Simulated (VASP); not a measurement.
A run of VASP 6.6.1:

Contents of INCAR:

```
SYSTEM = Zn
PREC = Accurate
ENCUT = 520
EDIFF = 1E-6
ISMEAR = 0
SIGMA = 0.1
LREAL = .False.
LASPH = .True.
NELM = 60
ALGO = Fast
ISIF = 2
LWAVE = .False.
LCHARG = .False.
GGA = PE
NBANDS = 19
```

File KPOINTS:

```
Automatic mesh
0
Gamma
  15 15 8
  0 0 0
```

Contents of POSCAR:

```
Zn
1.0
    3.3689576097      0.0000000000      0.0000000000
   -1.6844788048      2.9176028743      0.0000000000
    0.0000000000      0.0000000000      5.6546491138
Zn
2
Direct
    0.6666666700      0.3333333300      0.7500000000
    0.3333333300      0.6666666700      0.2500000000
```

Potentials or basis: VASP PAW PBE potentials, release 64 (Zn).

Launch:

```console
$ cat potpaw_PBE.64/Zn/POTCAR > POTCAR
$ mpirun -np 1 vasp_std > vasp.out
```

Hardware: 1 thread of Oxide Virtual Turin-like Processor (shared host).

Problem. How long does it take, and how much memory?

Solution. It took 3.3 min on 1 thread of Oxide Virtual Turin-like Processor (shared host), peak memory 0.21 GiB. Counts: scf iterations 12, k points 135.
